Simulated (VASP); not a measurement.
# Co2Si: relaxation of cell and atoms with PBE

Co2Si:

```
Co Si
1.0
     4.88091    0.00000    0.00000
     0.00000    3.71313    0.00000
     0.00000    0.00000    7.03864
Co Si
8 4
Direct
  0.82680 0.75000 0.43523
  0.67320 0.25000 0.93523
  0.46381 0.75000 0.71746
  0.03619 0.25000 0.21746
  0.32680 0.75000 0.06477
  0.17320 0.25000 0.56477
  0.96381 0.75000 0.78254
  0.53619 0.25000 0.28254
  0.70223 0.25000 0.60535
  0.79777 0.75000 0.10535
  0.20223 0.25000 0.89465
  0.29777 0.75000 0.39465
```

- Program: VASP 6.6.1
- Task: relaxation of cell and atoms
- Functional: PBE
- Potentials or basis: VASP PAW PBE potentials, release 64 (Co, Si)
- Cutoff: 600 eV
- k mesh: 6 × 8 × 6
- Occupations: gaussian, width 0.1 eV
- Spin: no spin polarisation
- Dipole correction: no
- Further INCAR settings: ALGO = Fast; EDIFF = 1e-06; IBRION = 2; EDIFFG = -0.01; NSW = 60; ISIF = 3

| Property | Result |
| --- | --- |
| Relaxed volume | 10.60 Å³/atom |
| Relaxed cell | a = 4.872 Å, b = 3.702 Å, c = 7.050 Å, α = 90.00°, β = 90.00°, γ = 90.00° |
| Space group after relaxing (to 0.1 Å) | Pnma (No. 62) |
| Energy gained by relaxing | 0.3 meV/atom |
| Ionic steps | 13 |
| Pressure after relaxing | 0.0 GPa |
| Largest force after relaxing | 0.010 eV/Å |
| Band gap on the k mesh | zero (bands 44 and 45 overlap by 0.14 eV) |

Forces on the atoms (eV/Å):
```
Co   0.009  0.000  0.003
Co  -0.009  0.000  0.003
Co  -0.002  0.000 -0.001
Co   0.002  0.000 -0.001
Co   0.009  0.000 -0.003
Co  -0.009  0.000 -0.003
Co  -0.002  0.000  0.001
Co   0.002  0.000  0.001
Si  -0.003  0.000  0.003
Si   0.003  0.000  0.003
Si  -0.003  0.000 -0.003
Si   0.003  0.000 -0.003
```

Stress tensor (GPa, compression positive):
```
-0.04  0.00  0.00
 0.00  0.08  0.00
 0.00  0.00  0.10
```

The path:
```
step  energy change (eV)  largest force (eV/Å)  pressure (GPa)  volume (Å³)
   1              0.0000                0.0498           -0.71       127.56
   2             -0.0008                0.0448            0.86       126.70
   3             -0.0016                0.0468            0.23       127.07
   4             -0.0025                0.0337            0.18       127.15
   5             -0.0026                0.0246            0.06       127.20
   6             -0.0029                0.0165           -0.17       127.30
   7             -0.0029                0.0172           -0.27       127.33
   8             -0.0030                0.0156           -0.14       127.28
   9             -0.0031                0.0150           -0.10       127.25
  10             -0.0031                0.0152            0.01       127.19
  11             -0.0031                0.0163           -0.07       127.20
  12             -0.0031                0.0151           -0.07       127.20
  13             -0.0031                0.0095            0.05       127.17
```

Final structure:
```yaml
crystal:
  lattice:
    - [4.87211, 0.00000, 0.00000]
    - [0.00000, 3.70216, 0.00000]
    - [0.00000, 0.00000, 7.05030]
  atoms:
    - { symbol: Co, position: [0.82716, 0.75000, 0.43503] }
    - { symbol: Co, position: [0.67284, 0.25000, 0.93503] }
    - { symbol: Co, position: [0.46162, 0.75000, 0.71748] }
    - { symbol: Co, position: [0.03838, 0.25000, 0.21748] }
    - { symbol: Co, position: [0.32715, 0.75000, 0.06497] }
    - { symbol: Co, position: [0.17284, 0.25000, 0.56497] }
    - { symbol: Co, position: [0.96162, 0.75000, 0.78252] }
    - { symbol: Co, position: [0.53838, 0.25000, 0.28252] }
    - { symbol: Si, position: [0.70179, 0.25000, 0.60590] }
    - { symbol: Si, position: [0.79821, 0.75000, 0.10590] }
    - { symbol: Si, position: [0.20179, 0.25000, 0.89410] }
    - { symbol: Si, position: [0.29821, 0.75000, 0.39410] }
```

Levels at points of the mesh, in eV from the Fermi level:
```
           k point  band 40  band 41  band 42  band 43  band 44  band 45  band 46  band 47  band 48  band 49
(0.00, 0.00, 0.00)    -0.40    -0.38    -0.32    -0.21    -0.04     0.06     0.09     0.45     0.90     1.61
(0.50, 0.00, 0.00)    -0.43    -0.25    -0.25    -0.20    -0.20     0.07     0.07     2.21     2.21     2.79
(0.00, 0.50, 0.00)    -0.81    -0.79    -0.79    -0.42    -0.42     0.08     0.08     0.08     0.08     1.76
(0.50, 0.50, 0.00)    -0.92    -0.46    -0.46    -0.46    -0.46     0.27     0.27     0.27     0.27     1.08
(0.00, 0.00, 0.50)    -0.55    -0.15    -0.15    -0.02    -0.02    -0.01    -0.01     0.61     0.61     1.22
(0.50, 0.00, 0.50)    -0.36    -0.34    -0.34     0.08     0.08     0.53     0.53     1.07     1.07     2.77
(0.00, 0.50, 0.50)    -0.88    -0.76    -0.76    -0.33    -0.33     0.03     0.03     0.53     0.53     0.69
(0.50, 0.50, 0.50)    -0.95    -0.57    -0.57    -0.57    -0.57     0.33     0.33     0.33     0.33     1.53
```

It took 2 h on 1 thread of Oxide Virtual Turin-like Processor (shared host), peak memory 0.55 GiB.

Caveat: the run has no spin polarisation. Spin polarisation is off, so any magnetic state and its effect on volume and gap are missing.
